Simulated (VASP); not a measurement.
A run of VASP 6.6.1:

POSCAR

```
MoS2
1.0
    3.1841260822      0.0000000000      0.0000000000
   -1.5920630411      2.7575340760      0.0000000000
    0.0000000000      0.0000000000     17.3345999500
Mo S
1 2
Direct
    0.0000000000      0.0000000000      0.0000000000
    0.3333333333      0.6666666667      0.9105070200
    0.3333333333      0.6666666667      0.0894929800
```

Contents of INCAR.step1:

```
  ALGO = Normal
  EDIFF = 1E-5
  ENCUT = 520
  GGA = PE
  ISIF = 2
  ISMEAR = -1
  KPAR = 4
  LASPH = True
  LCHARG = False
  LREAL = False
  LWAVE = True
  NBANDS = 20
  NELM = 100
  PREC = Accurate
  SIGMA = 0.05
```

The input INCAR.step2:

```
  AEXX = 0.25
  ALGO = Normal
  EDIFF = 1E-6
  ENCUT = 520
  GGA = PE
  ISIF = 2
  ISMEAR = -1
  ISTART = 1
  KPAR = 4
  LASPH = True
  LCHARG = False
  LHFCALC = True
  LREAL = False
  LWAVE = False
  NBANDS = 20
  NELM = 100
  PREC = Accurate
  PRECFOCK = Normal
  SIGMA = 0.05
```

File KPOINTS:

```
k-points
0
Gamma
  6 6 2
```

Potentials or basis: VASP PAW PBE potentials, release 64 (Mo_sv, S).

Run with:

```console
$ cat potpaw_PBE.64/Mo_sv/POTCAR potpaw_PBE.64/S/POTCAR > POTCAR
$ cp INCAR.step1 INCAR
$ mpirun -np 4 vasp_std > vasp.out
$ cp INCAR.step2 INCAR
$ mpirun -np 4 vasp_std > vasp.out
```

Hardware: 4 MPI ranks on Oxide Virtual Turin-like Processor, on a shared host.

Task: How long does it take, and how much memory?

Result: Run time: 42 min on 4 MPI ranks on Oxide Virtual Turin-like Processor, with other jobs on the host, peak memory 0.3 GiB a rank. Counts: k points 14.
